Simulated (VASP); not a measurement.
# Te (Pm-3m) in VASP: further runs, part 2 of 2

VASP 6.6.1. Earlier steps stand in the parts before.

## 4. Single point, PBE

This run uses another cell than the first one, of 32.77 Å³/atom.

Input file INCAR:

```
  PREC = Accurate
  ENCUT = 500
  EDIFF = 1E-6
  ISMEAR = -1
  SIGMA = 0.03
  LREAL = False
  LASPH = True
  NELM = 120
  ALGO = Normal
  ISIF = 2
  LWAVE = False
  LCHARG = False
  GGA = PE
  NBANDS = 9
  GGA_COMPAT = False
```

Input file KPOINTS:

```
regular mesh
0
Gamma
  11 11 11
```

Input file POSCAR:

```
Te
1.0
    3.2000451679      0.0000000000      0.0000000000
    0.0000000000      3.2000451679      0.0000000000
    0.0000000000      0.0000000000      3.2000451679
Te
1
Direct
    0.0000000000      0.0000000000      0.0000000000
```

Potentials or basis: VASP PAW PBE potentials, release 64 (Te).

Command:

```
$ cat potpaw_PBE.64/Te/POTCAR > POTCAR
$ mpirun -np 1 vasp_std > vasp.out
```

OUTCAR:

```text
PREC = Accurate
   ENCUT = 500
   EDIFF = 1E-6
   ISMEAR = -1
   LREAL = False
   LASPH = True
   NELM = 120
   ISIF = 2
   GGA = PE

 ion  position               nearest neighbor table
   1  0.000  0.000  0.000-

  LATTYP: Found a simple cubic cell.
 ALAT       =     3.2000451679

  Lattice vectors:

 A1 = (   3.2000451679,   0.0000000000,   0.0000000000)
 A2 = (   0.0000000000,   3.2000451679,   0.0000000000)
 A3 = (   0.0000000000,   0.0000000000,   3.2000451679)

Analysis of symmetry for initial positions (statically):
=====================================================================
 Subroutine PRICEL returns:
 Original cell was already a primitive cell.

 Routine SETGRP: Setting up the symmetry group for a
 simple cubic supercell.

 Subroutine GETGRP returns: Found 48 space group operations
 (whereof 48 operations were pure point group operations)
 out of a pool of 48 trial point group operations.

The static configuration has the point symmetry O_h .

Analysis of symmetry for dynamics (positions and initial velocities):
=====================================================================
 Subroutine PRICEL returns:
 Original cell was already a primitive cell.

 Routine SETGRP: Setting up the symmetry group for a
 simple cubic supercell.

 Subroutine GETGRP returns: Found 48 space group operations
 (whereof 48 operations were pure point group operations)
 out of a pool of 48 trial point group operations.

The dynamic configuration has the point symmetry O_h .

 Subroutine INISYM returns: Found 48 space group operations
 (whereof 48 operations are pure point group operations),
 and found     1 'primitive' translations

----------------------------------------------------------------------------------------

                                     Primitive cell

  volume of cell :      32.7694
[... 102 lines left out ...]
   ISMEAR =    -1;   SIGMA  =   0.03  broadening in eV -4-tet -1-fermi 0-gaus
   EFERMI_NEDOS =   21; number of points for ismear=-14 and -15
   IALGO  =     38    algorithm
   IMIX   =      4    mixing-type and parameters
     AMIX     =   0.40;   BMIX     =  1.00
     AMIX_MAG =   1.60;   BMIX_MAG =  1.00
  volume/ion in A,a.u.               =      32.77       221.14
  Fermi-wavevector in a.u.,A,eV,Ry     =   0.929614  1.756715 11.757903  0.864181
  Thomas-Fermi vector in A             =   2.055915
   LORBIT       =      0    0 simple, 1 ext, 2 COOP (PROOUT), +10 PAW based schemes
   GGA     = PE    functional components
   LHFCALC =     F    Hartree Fock is set to
   AEXX    =    0.0000 exact exchange contribution
   IVDW    =     0    specifies the selected vdW correction
   LEPSILON=     F    determine dielectric tensor
   LRPA    =     F    only Hartree local field effects (RPA)
 non-spin polarized calculation
  energy-cutoff  :      500.00
  volume of cell :       32.77
 maximum number of plane-waves:       849
 NGX is ok and might be reduce to    24
   NGX = 11   NGY = 11   NGZ = 11

 number of electron       6.0000001 magnetization

 Free energy of the ion-electron system (eV)
  ---------------------------------------------------
  ext. energy  EPLUGINS =         0.00000000
  ---------------------------------------------------
  free energy    TOTEN  =        -3.10322340 eV

  energy without entropy =       -3.10139778  energy(sigma->0) =       -3.10231059

 E-fermi :   6.3733     XC(G=0):  -9.2713

 val. band max:        6.3550427523   @ k =   0.3636   0.1818   0.1818
 cond. band min:       6.3912601236   @ k =   0.4545   0.1818   0.1818
 fundamental gap:      0.0362173713
 Fermi energy:         6.3732824660

 k-point     1 :       0.0000    0.0000    0.0000
  band No.  band energies     occupation
      1      -7.1763      2.00000
      2       7.5935      0.00000
      3       7.5935      0.00000
      4       7.5935      0.00000
      5      12.4549      0.00000
      6      12.4549      0.00000
      7      12.8938      0.00000
      8      23.8139      0.00000
      9      23.8139      0.00000
[... 265 lines left out ...]
 k-point    24 :       0.2727    0.0909    0.0909
  band No.  band energies     occupation
      1      -6.1788      2.00000
      2       3.0752      2.00000
      3       7.3234      0.00000
      4       7.4124      0.00000
      5      14.5289      0.00000
      6      14.6445      0.00000
      7      17.1037      0.00000
      8      17.3428      0.00000
      9      19.7613      0.00000

 [... further k-points ...]
[... 5 lines left out ...]
  --------------------------------------------------------------------------------------
  -------------------------------------------------------------------------------------
  Total       -0.0043511     -0.0043511     -0.0043511     -0.0000000     -0.0000000      0.0000000
  in kB       -0.2127385     -0.2127385     -0.2127385     -0.0000000     -0.0000000      0.0000000
  external PRESSURE =      -0.2127385 kB  Pullay stress =       0.0000000 kB

 VOLUME and BASIS-vectors are now :
 -----------------------------------------------------------------------------
  energy-cutoff  :      500.00
  volume of cell :       32.77
      direct lattice vectors                 reciprocal lattice vectors
     3.200045168  0.000000000  0.000000000     0.312495589  0.000000000  0.000000000
     0.000000000  3.200045168  0.000000000     0.000000000  0.312495589  0.000000000
     0.000000000  0.000000000  3.200045168     0.000000000  0.000000000  0.312495589

 POSITION                                       TOTAL-FORCE (eV/Angst)
 -----------------------------------------------------------------------------------
      0.00000      0.00000      0.00000         0.000000      0.000000      0.000000
 -----------------------------------------------------------------------------------
    total drift:                               -0.000000      0.000000      0.000000

  FREE ENERGIE OF THE ION-ELECTRON SYSTEM (eV)
  ---------------------------------------------------
  free  energy   TOTEN  =        -3.1032234043 eV

  energy  without entropy=       -3.1013977827  energy(sigma->0) =       -3.10231059
```

stdout:

```text
POSCAR found type information on POSCAR Te
 POSCAR found :  1 types and       1 ions
 scaLAPACK will be used
 LDA part: xc-table for (Slater+PW92), standard interpolation
 POSCAR, INCAR and KPOINTS ok, starting setup
 FFT: planning ... GRIDC
 FFT: planning ... GRID_SOFT
 FFT: planning ... GRID
 WAVECAR not read
 entering main loop
```

It took 13 s on 1 thread of Intel Xeon 8259CL, shared host; peak memory 0.11 GiB.

What came out:

| Quantity | Value |
| --- | --- |
| Free energy | -3.1032 eV |
| Pressure | 0.0 GPa |
| Band gap on the k mesh | zero (bands 3 and 4 overlap by 5.37 eV) |

Levels at points of the mesh, in eV from the Fermi level:
| k point | band 1 | band 2 | band 3 | band 4 | band 5 | band 6 | band 7 | band 8 |
| --- | --- | --- | --- | --- | --- | --- | --- | --- |
| (0.00, 0.00, 0.00) | -13.55 | 1.22 | 1.22 | 1.22 | 6.08 | 6.08 | 6.52 | 17.44 |

Caveat: spin-orbit coupling is left out, which moves the levels of the heavy elements.

## 5. Single point, PBE

This run uses another cell than the first one, of 32.77 Å³/atom.

Input file INCAR:

```
SYSTEM = Te
PREC = Accurate
ENCUT = 500
EDIFF = 1E-6
ISMEAR = -1
SIGMA = 0.03
LREAL = .FALSE.
LASPH = .TRUE.
NELM = 120
ALGO = Normal
ISIF = 2
LWAVE = .FALSE.
LCHARG = .FALSE.
GGA = PE
NBANDS = 9
GGA_COMPAT = .FALSE.
```

Input file KPOINTS:

```
regular mesh
0
G
  11 11 11
  0 0 0
```

POSCAR is that of step 4.

Command:

```
$ cat potpaw_PBE.64/Te/POTCAR > POTCAR
$ mpirun -np 1 vasp_std > vasp.out
```

It took 14 s on 1 thread of Intel Xeon 8259CL, shared host; peak memory 0.11 GiB.

The run converged. Its results:

* Free energy: -3.1032 eV
* Pressure: 0.0 GPa
* Band gap on the k mesh: zero (bands 3 and 4 overlap by 5.37 eV)

Levels at points of the mesh, in eV from the Fermi level:
| k point | band 1 | band 2 | band 3 | band 4 | band 5 | band 6 |
| --- | --- | --- | --- | --- | --- | --- |
| (0.00, 0.00, 0.00) | -13.55 | 1.22 | 1.22 | 1.22 | 6.08 | 6.08 |

Caveat: spin-orbit coupling is left out, which moves the levels of the heavy elements.

## 6. Single point, PBE (33.42 Å³/atom)

This run uses another cell than the first one, of 33.42 Å³/atom.

Input file INCAR:

```
PREC = Accurate
ENCUT = 500
EDIFF = 1E-6
ISMEAR = -1
SIGMA = 0.03
LREAL = False
LASPH = True
NELM = 120
ALGO = Normal
ISIF = 2
LWAVE = False
LCHARG = False
GGA = PE
NBANDS = 9
GGA_COMPAT = False
```

Input file KPOINTS:

```
Automatic mesh
0
Gamma
  11 11 11
```

Input file POSCAR:

```
Te
1.0
    3.2212381377      0.0000000000      0.0000000000
    0.0000000000      3.2212381377      0.0000000000
    0.0000000000      0.0000000000      3.2212381377
Te
1
Direct
    0.0000000000      0.0000000000      0.0000000000
```

Potentials or basis: VASP PAW PBE potentials, release 64 (Te).

Command:

```
$ cat potpaw_PBE.64/Te/POTCAR > POTCAR
$ mpirun -np 1 vasp_std > vasp.out
```

Wall time 13 s (1 thread of Intel Xeon 8259CL, shared host); peak memory 0.11 GiB.

The run converged. Its results:

| Item | Value |
| --- | --- |
| Free energy | -3.1012 eV |
| Pressure | -1.0 GPa |
| Band gap on the k mesh | zero (bands 3 and 4 overlap by 5.24 eV) |

Levels at points of the mesh, in eV from the Fermi level:
| k point | band 1 | band 2 | band 3 | band 4 | band 5 | band 6 |
| --- | --- | --- | --- | --- | --- | --- |
| (0.00, 0.00, 0.00) | -13.40 | 1.20 | 1.20 | 1.20 | 6.11 | 6.11 |

Caveat: spin-orbit coupling is left out, which moves the levels of the heavy elements.

## 7. Summary

| cell | gap on the mesh (eV) | pressure (GPa) |
| --- | --- | --- |
| a = 3.135 Å, 1 atom | none | 3.6 |
| a = 3.179 Å, 1 atom | none | 1.1 |
| a = 3.200 Å, 1 atom | none | 0.0 |
| a = 3.221 Å, 1 atom | none | -1.0 |

Alike in all rows: task single point; level PBE; potentials or basis VASP PAW PBE potentials, release 64 (Te); no spin polarisation; k mesh 11 × 11 × 11; cutoff (eV) 500; smearing fermi-dirac 0.03 eV.

Caveats: spin-orbit coupling is left out, which moves the levels of the heavy elements; the cell stands under pressure (at least some runs).

Absolute energies hang on the potentials; compare differences alone.

The gap in the log of VASP goes by the Fermi energy; the results here count the filled bands.